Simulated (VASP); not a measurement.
# Be16C (a cell with a defect) in VASP: notebook

The runs below take Be16C (a cell with a defect) through single point, with PBEsol.

Everything below comes from runs of VASP 6.6.1. Logs are shortened: lines on timing, memory, paths and dates and some standing lists are left out, and cuts for length are marked.

### 1 The cell of the first run

The cell holds a defect, 17 atoms: a = 4.580 Å, b = 3.966 Å, c = 7.177 Å, α = 90.00°, β = 90.00°, γ = 90.00°.

### 2 Single point, PBEsol

The input, INCAR:

```
ALGO     = Normal         # electronic algorithm
EDIFF    = 1E-6           # SCF threshold, eV
ENCUT    = 520            # plane-wave cutoff, eV
GGA      = PS             # functional
ISIF     = 2              # what is computed and relaxed
ISMEAR   = 0              # smearing method
LASPH    = True           # aspherical terms in the spheres
LCHARG   = False          # write CHGCAR
LREAL    = Auto         
LWAVE    = False          # write WAVECAR
NBANDS   = 32             # bands
NELM     = 60             # most SCF steps
PREC     = Accurate       # precision mode
SIGMA    = 0.15           # smearing width, eV
```

The input, KPOINTS:

```
k-points
0
Gamma
  5 6 4
```

The input, POSCAR:

```
Be16C
1.0
   -2.2900000000     -3.9663960000      0.0000000000
    3.4350000000     -1.9831980000      0.0000000000
    0.0000000000      0.0000000000      7.1768600000
Be C
16 1
Direct
    0.7430202284      0.4986408509     -0.0101798001
    0.4754370534      0.3340651681      0.2378384140
    0.7575563458      0.4738011738      0.5099840320
    0.4943626552      0.3391602563      0.7518343677
    0.4900259907     -0.0045649145     -0.0066009369
    0.2512876710      0.8124607763      0.2470048183
    0.4866628361      0.0158564468      0.4986615316
    0.2480770397      0.8420481575      0.7549281998
    0.2398366615      0.5078937278     -0.0051922428
    0.0356062208      0.3430492710      0.2518145819
    0.2610378762      0.5400456293      0.5080462765
    0.0043675339      0.3378057213      0.7552797463
    0.0017344350      0.0007682259     -0.0007650978
    0.7490373762      0.7984680033      0.2366750919
    0.0159534843      0.0071582181      0.5024604075
    0.7488794617      0.8319822321      0.7523999353
    0.7538061549      0.1563889650      0.3559219492
```

Potentials or basis: VASP PAW PBE potentials, release 64 (Be, C).

Started as:

```bash
cat potpaw_PBE.64/Be/POTCAR potpaw_PBE.64/C/POTCAR > POTCAR
mpirun -np 1 vasp_std > vasp.out
```

OUTCAR:

```text
EDIFF = 1E-6
   ENCUT = 520
   GGA = PS
   ISIF = 2
   ISMEAR = 0
   LASPH = True
   LREAL = Auto
   NELM = 60
   PREC = Accurate

 ion  position               nearest neighbor table
   1  0.743  0.499  0.990-  14 2.13   4 2.15  16 2.16  12 2.16   2 2.26   9 2.28   5 2.29  13 2.30
                             9 2.31   5 2.31  13 2.32
   2  0.475  0.334  0.238-  17 1.69  10 2.02   6 2.16   9 2.16   5 2.21  14 2.23   1 2.26   7 2.26
                             6 2.31  11 2.32
   3  0.758  0.474  0.510-  17 1.68  12 2.16   4 2.18  15 2.20   7 2.20  16 2.25  11 2.29  10 2.31
                            11 2.32  14 2.35
   4  0.494  0.339  0.752-   1 2.15   3 2.18  11 2.20   9 2.20   5 2.21   7 2.22  12 2.24   8 2.27
                            16 2.28   8 2.29  16 2.33  12 2.34
   5  0.490  0.995  0.993-   8 2.13  16 2.19   4 2.21   2 2.21  13 2.24   6 2.24   9 2.25  14 2.25
                             1 2.29   1 2.31   9 2.33  13 2.34
   6  0.251  0.812  0.247-  10 2.11   2 2.16  11 2.16   9 2.18  13 2.24   5 2.24   7 2.25  15 2.26
                            14 2.28  14 2.30   2 2.31  10 2.33
   7  0.487  0.016  0.499-  17 1.69  11 2.15  15 2.16   3 2.20   4 2.22   8 2.25   6 2.25   2 2.26
                            16 2.30  11 2.32
   8  0.248  0.842  0.755-   5 2.13  11 2.14   9 2.17  13 2.18  15 2.20   7 2.25  12 2.26   4 2.27
                            16 2.29  12 2.29   4 2.29  16 2.29
   9  0.240  0.508  0.995-  12 2.14   2 2.16  10 2.17   8 2.17   6 2.18   4 2.20  13 2.24   5 2.25
                             1 2.28  13 2.29   1 2.31   5 2.33
  10  0.036  0.343  0.252-  17 1.66   2 2.02   6 2.11   9 2.17  14 2.24  15 2.24  11 2.25  13 2.27
                             3 2.31   6 2.33
  11  0.261  0.540  0.508-   8 2.14   7 2.15   6 2.16  15 2.17   4 2.20  10 2.25  12 2.27   3 2.29
                             3 2.32   2 2.32   7 2.32
  12  0.004  0.338  0.755-   9 2.14   3 2.16   1 2.16  13 2.20  15 2.24   4 2.24   8 2.26  11 2.27
                            16 2.28   8 2.29  16 2.32   4 2.34
  13  0.002  0.001  0.999-   8 2.18  12 2.20  14 2.21  16 2.22   5 2.24   9 2.24   6 2.24  10 2.27
                             9 2.29   1 2.30   1 2.32   5 2.34
  14  0.749  0.798  0.237-  17 1.66   1 2.13  13 2.21   2 2.23  10 2.24   5 2.25   6 2.28   6 2.30
                             3 2.35
  15  0.016  0.007  0.502-  17 1.70   7 2.16  11 2.17   3 2.20   8 2.20  12 2.24  10 2.24   6 2.26
                            16 2.28
  16  0.749  0.832  0.752-   1 2.16   5 2.19  13 2.22   3 2.25   4 2.28  15 2.28  12 2.28   8 2.29
                             8 2.29   7 2.30  12 2.32   4 2.33
  17  0.754  0.156  0.356-  14 1.66  10 1.66   3 1.68   2 1.69   7 1.69  15 1.70

  LATTYP: Found a simple orthorhombic cell.
 ALAT       =     3.9663962620
 B/A-ratio  =     1.1547004875
 C/A-ratio  =     1.8094157835

  Lattice vectors:

 A1 = (  -3.4350000000,   1.9831980000,   0.0000000000)
 A2 = (  -2.2900000000,  -3.9663960000,   0.0000000000)
 A3 = (   0.0000000000,   0.0000000000,   7.1768600000)

Analysis of symmetry for initial positions (statically):
=====================================================================
 Subroutine PRICEL returns:
 Original cell was already a primitive cell.

 Routine SETGRP: Setting up the symmetry group for a
 simple orthorhombic supercell.

 Subroutine GETGRP returns: Found  1 space group operations
 (whereof  1 operations were pure point group operations)
 out of a pool of  8 trial point group operations.

The static configuration has the point symmetry C_1 .

Analysis of symmetry for dynamics (positions and initial velocities):
=====================================================================
 Subroutine PRICEL returns:
 Original cell was already a primitive cell.

 Routine SETGRP: Setting up the symmetry group for a
 simple orthorhombic supercell.

 Subroutine GETGRP returns: Found  1 space group operations
 (whereof  1 operations were pure point group operations)
 out of a pool of  8 trial point group operations.

The dynamic configuration has the point symmetry C_1 .

 Subroutine INISYM returns: Found  1 space group operations
 (whereof  1 operations are pure point group operations),
 and found     1 'primitive' translations

----------------------------------------------------------------------------------------

                                     Primitive cell

  volume of cell :     130.3755

  direct lattice vectors                    reciprocal lattice vectors
    -2.290000000 -3.966396000  0.000000000    -0.109170306 -0.189088533  0.000000000
     3.435000000 -1.983198000  0.000000000     0.218340611 -0.126059022  0.000000000
     0.000000000  0.000000000  7.176860000     0.000000000  0.000000000  0.139336702

  length of vectors
     4.579999697  3.966396262  7.176860000     0.218340626  0.252118027  0.139336702

  position of ions in fractional coordinates (direct lattice)
     0.743020228  0.498640851  0.989820200
     0.475437053  0.334065168  0.237838414
     0.757556346  0.473801174  0.509984032
     0.494362655  0.339160256  0.751834368
     0.490025991  0.995435085  0.993399063
     0.251287671  0.812460776  0.247004818
[... 9 lines left out ...]
     0.748879462  0.831982232  0.752399935
     0.753806155  0.156388965  0.355921949

  ion indices of the primitive-cell ions
   primitive index   ion index
                 1           1
                 2           2
                 3           3
                 4           4
                 5           5
                 6           6
[... 9 lines left out ...]
                16          16
                17          17

----------------------------------------------------------------------------------------

 KPOINTS: k-points

Automatic generation of k-mesh.
 Grid dimensions read from file:
 generate k-points for:    5    6    4

 Generating k-lattice:

  Cartesian coordinates                     Fractional coordinates (reciprocal lattice)
    -0.021834061 -0.037817707  0.000000000     0.200000000  0.000000000  0.000000000
     0.036390102 -0.021009837  0.000000000    -0.000000000  0.166666667  0.000000000
     0.000000000  0.000000000  0.034834175     0.000000000  0.000000000  0.250000000

  Length of vectors
     0.043668125  0.042019671  0.034834175

  Shift w.r.t. Gamma in fractional coordinates (k-lattice)
     0.000000000  0.000000000  0.000000000

 Subroutine IBZKPT returns following result:
 ===========================================

 Found     62 irreducible k-points:

 Following reciprocal coordinates:
            Coordinates               Weight
  0.000000  0.000000  0.000000      1.000000
  0.200000  0.000000  0.000000      2.000000
  0.400000  0.000000  0.000000      2.000000
  0.000000  0.166667  0.000000      2.000000
  0.200000  0.166667  0.000000      2.000000
 -0.200000  0.166667  0.000000      2.000000
[... 16 lines left out ...]
  0.000000  0.166667 -0.250000      2.000000
  0.200000  0.166667  0.250000      2.000000
 [... further k-points ...]
   k-points           NKPTS =     62   k-points in BZ     NKDIM =     62   number of bands    NBANDS=     32
   number of dos      NEDOS =    301   number of ions     NIONS =     17
   total plane-waves  NPLWV =  58320
   dimension x,y,z NGX =    36 NGY =   30 NGZ =   54
   dimension x,y,z NGXF=    72 NGYF=   60 NGZF=  108
   ions per type =              16   1
   NGX,Y,Z   is equivalent  to a cutoff of  13.07, 12.57, 12.51 a.u.
   NGXF,Y,Z  is equivalent  to a cutoff of  26.13, 25.15, 25.02 a.u.
 SYSTEM =  unknown system
   PREC   = accura    normal or accurate (medium, high low for compatibility)
   ISTART =      0    job   : 0-new  1-cont  2-samecut
   ICHARG =      2    charge: 1-file 2-atom 10-const
   ISPIN  =      1    spin polarized calculation?
   LNONCOLLINEAR =      F non collinear calculations
   LSORBIT =      F    spin-orbit coupling
   LASPH  =      T    aspherical Exc in radial PAW
   ENCUT  =  520.0 eV  38.22 Ry    6.18 a.u.   8.52  7.37 13.34*2*pi/ulx,y,z
   NELM   =     60;   NELMIN=  2; NELMDL= -5     # of ELM steps
   EDIFF  = 0.1E-05   stopping-criterion for ELM
   LREAL  =      T    real-space projection
   EDIFFG = 0.1E-04   stopping-criterion for IOM
   NSW    =      0    number of steps for IOM
   IBRION =     -1    ionic relax: 0-MD 1-quasi-New 2-CG
   NFREE  =      0    steps in history (QN), initial steepest desc. (CG)
   ISIF   =      2    stress and relaxation
   ISYM   =      2    0-nonsym 1-usesym 2-fastsym
   POTIM  = 0.5000    time-step for ionic-motion
   TEBEG  =    0.0;   TEEND  =   0.0 temperature during run
   PSTRESS=    0.0 pullay stress
   NELECT =      36.0000    total number of electrons
   NUPDOWN=      -1.0000    fix difference up-down
   EMIN   =  10.00;   EMAX   =-10.00  energy-range for DOS
   EFERMI =   0.00;   METHOD = LEGACY
   ISMEAR =     0;   SIGMA  =   0.15  broadening in eV -4-tet -1-fermi 0-gaus
   EFERMI_NEDOS =   21; number of points for ismear=-14 and -15
   IALGO  =     38    algorithm
   IMIX   =      4    mixing-type and parameters
     AMIX     =   0.40;   BMIX     =  1.00
     AMIX_MAG =   1.60;   BMIX_MAG =  1.00
  volume/ion in A,a.u.               =       7.67        51.75
  Fermi-wavevector in a.u.,A,eV,Ry     =   1.066049  2.014540 15.462471  1.136460
  Thomas-Fermi vector in A             =   2.201620
   LORBIT       =      0    0 simple, 1 ext, 2 COOP (PROOUT), +10 PAW based schemes
   GGA     = PS    functional components
   LHFCALC =     F    Hartree Fock is set to
   AEXX    =    0.0000 exact exchange contribution
   IVDW    =     0    specifies the selected vdW correction
   LEPSILON=     F    determine dielectric tensor
   LRPA    =     F    only Hartree local field effects (RPA)
 non-spin polarized calculation
 Gauss-broadening in eV      SIGMA  =   0.15
  energy-cutoff  :      520.00
  volume of cell :      130.38
 maximum number of plane-waves:      3532
 NGX is ok and might be reduce to    36

 number of electron      36.0000000 magnetization

 Free energy of the ion-electron system (eV)
  ---------------------------------------------------
  ext. energy  EPLUGINS =         0.00000000
  ---------------------------------------------------
  free energy    TOTEN  =       -70.01683787 eV

  energy without entropy =      -69.98732328  energy(sigma->0) =      -70.00208057

 E-fermi :   7.3458     XC(G=0): -10.7539

 val. band max:        7.3348193073   @ k =   0.4000   0.3333   0.5000
 cond. band min:       7.3579924478   @ k =   0.2000  -0.1667  -0.2500
 fundamental gap:      0.0231731405
 Fermi energy:         7.3458320576

 k-point     1 :       0.0000    0.0000    0.0000
  band No.  band energies     occupation
      1      -6.7162      2.00000
      2      -3.2346      2.00000
      3      -2.2187      2.00000
      4      -0.3958      2.00000
      5       0.0547      2.00000
      6       1.2097      2.00000
[... 22 lines left out ...]
     29      11.8410      0.00000
     30      12.6453      0.00000

 k-point     2 :       0.2000    0.0000    0.0000
  band No.  band energies     occupation
      1      -6.6373      2.00000
      2      -3.1115      2.00000
      3      -2.0156      2.00000
      4      -1.4239      2.00000
      5       0.4015      2.00000
      6       0.9023      2.00000
[... 718 lines left out ...]
 k-point    24 :       0.2000    0.1667    0.2500
  band No.  band energies     occupation
      1      -6.5380      2.00000
      2      -3.0911      2.00000
      3      -1.8791      2.00000
      4      -0.7739      2.00000
      5      -0.1081      2.00000
      6       0.1926      2.00000
[... 22 lines left out ...]
     29      12.4460      0.00000
     30      12.8389      0.00000

 [... further k-points ...]

 [bands above 30 left out]

------------------------ aborting loop because EDIFF is reached ----------------------------------------

  FORCE on cell =-STRESS in cart. coord.  units (eV):
  Direction    XX          YY          ZZ          XY          YZ          ZX
  --------------------------------------------------------------------------------------
  -------------------------------------------------------------------------------------
  Total        3.9303740      5.7250251      9.9436190      0.7170132     -1.4267638      2.3234953
  in kB       48.3001454     70.3545113    122.1965756      8.8113351    -17.5334201     28.5533029
  external PRESSURE =      80.2837441 kB  Pullay stress =       0.0000000 kB

 VOLUME and BASIS-vectors are now :
 -----------------------------------------------------------------------------
  energy-cutoff  :      520.00
  volume of cell :      130.38
      direct lattice vectors                 reciprocal lattice vectors
    -2.290000000 -3.966396000  0.000000000    -0.109170306 -0.189088533  0.000000000
     3.435000000 -1.983198000  0.000000000     0.218340611 -0.126059022  0.000000000
     0.000000000  0.000000000  7.176860000     0.000000000  0.000000000  0.139336702

 POSITION                                       TOTAL-FORCE (eV/Angst)
 -----------------------------------------------------------------------------------
      0.01131     -3.93602      7.10380        -0.022182     -0.113943     -0.001637
      0.05876     -2.54829      1.70693        -0.195961     -0.058157      0.067481
     -0.10730     -3.94441      3.66008         0.169277     -0.001862      0.112279
      0.03292     -2.63346      5.39581         0.049649     -0.000951      0.042348
      2.29716     -3.91778      7.12949        -0.026900     -0.051389     -0.055855
      2.21535     -2.60798      1.77272        -0.068853      0.034854     -0.095010
[... 9 lines left out ...]
      1.14292     -4.62034      5.39987         0.010316     -0.004629     -0.011760
     -1.18902     -3.30004      2.55440         0.005085      0.016814      0.541924
 -----------------------------------------------------------------------------------
    total drift:                                0.005441      0.003555      0.002922

  FREE ENERGIE OF THE ION-ELECTRON SYSTEM (eV)
  ---------------------------------------------------
  free  energy   TOTEN  =       -70.0168378680 eV

  energy  without entropy=      -69.9873232790  energy(sigma->0) =      -70.00208057
```

Run time: 11 min. Hardware: 1 thread of Oxide Virtual Turin-like, shared host; peak memory 0.29 GiB.

Results:

```
Free energy            : -70.0168 eV
Pressure               : 8.0 GPa
Largest force          : 0.542 eV/Å
Band gap on the k mesh : zero (bands 18 and 19 overlap by 1.01 eV)
```

Forces on the atoms (eV/Å):
```
Be  -0.022 -0.114 -0.002
Be  -0.196 -0.058  0.067
Be   0.169 -0.002  0.112
Be   0.050 -0.001  0.042
Be  -0.027 -0.051 -0.056
Be  -0.069  0.035 -0.095
Be   0.062  0.163  0.208
Be  -0.002  0.009 -0.020
Be  -0.186 -0.068 -0.063
Be  -0.045  0.243 -0.295
Be   0.043  0.121 -0.037
Be   0.025 -0.022 -0.063
Be  -0.088 -0.027 -0.243
Be   0.295 -0.150 -0.163
Be  -0.026 -0.090  0.075
Be   0.010 -0.005 -0.012
C    0.005  0.017  0.542
```

Stress tensor (GPa, compression positive):
```
 4.83  0.88  2.86
 0.88  7.04 -1.75
 2.86 -1.75 12.22
```

Caveat: the PAW data sets were made with another functional, which shifts forces and pressure a little.

[end of part 1 of 2]

The gap in the log of VASP goes by the Fermi energy; the results here count the filled bands.